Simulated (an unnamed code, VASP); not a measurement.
One calculation of CsBe3, two programs

```
CELL_PARAMETERS angstrom
4.05469 0.00000 0.00000
0.00000 4.05469 0.00000
0.00000 0.00000 4.05469
ATOMIC_POSITIONS crystal
Cs 0.00000 0.00000 0.00000
Be 0.00000 0.50000 0.50000
Be 0.50000 0.00000 0.50000
Be 0.50000 0.50000 0.00000
```

Alike in both runs: task relaxation of cell and atoms; functional PBE; k mesh 4 × 4 × 4; occupations gaussian, width 0.1 eV; no spin polarisation.

|  | VASP | unnamed code |
| --- | --- | --- |
| version | VASP 6.6.1 | unnamed code |
| potentials or method | VASP PAW PBE potentials, release 64 (Cs_sv, Be), cutoff 600 eV | scalar-relativistic, plane waves, PAW |
| valence electrons in the cell | 15 | 15 |

```tsv
	VASP	unnamed code	unnamed code less VASP
gap on the k mesh at the Fermi level, each at its own relaxed structure (eV)	none	none	-
relaxed volume (Å³/atom)	24.38	24.05	-0.327
relaxed length of the cell vector where the two differ most in proportion (Å)	4.603	4.582	-0.0207
```

A gap of «none» marks a metal or a gap that the smearing closes.

The k mesh is coarse, so the values compare programs but aren't converged. Spin-orbit coupling is off throughout. Noted on VASP's run: the volume moved by over 15 %.

Time and hardware:

|  | VASP | unnamed code |
| --- | --- | --- |
| wall time | not given | 7.8 s |
| run on | 1 core | 1 thread |
| processor | Intel Xeon Platinum 8259CL (Skylake/Cascade Lake) | Arm Neoverse N1 |
| launch command | `mpirun -np 1 vasp_std > vasp.out` | `dft run input.yaml --threads 1 --pin off --max-ram 2560MiB --backend cpu --events-out ev --progress --plain --runs-dir out` |

Each time is that of a single run on a host shared with other jobs, which can slow it. The unnamed code's time covers its whole relaxation, of 5 steps. The unnamed code was a development build.
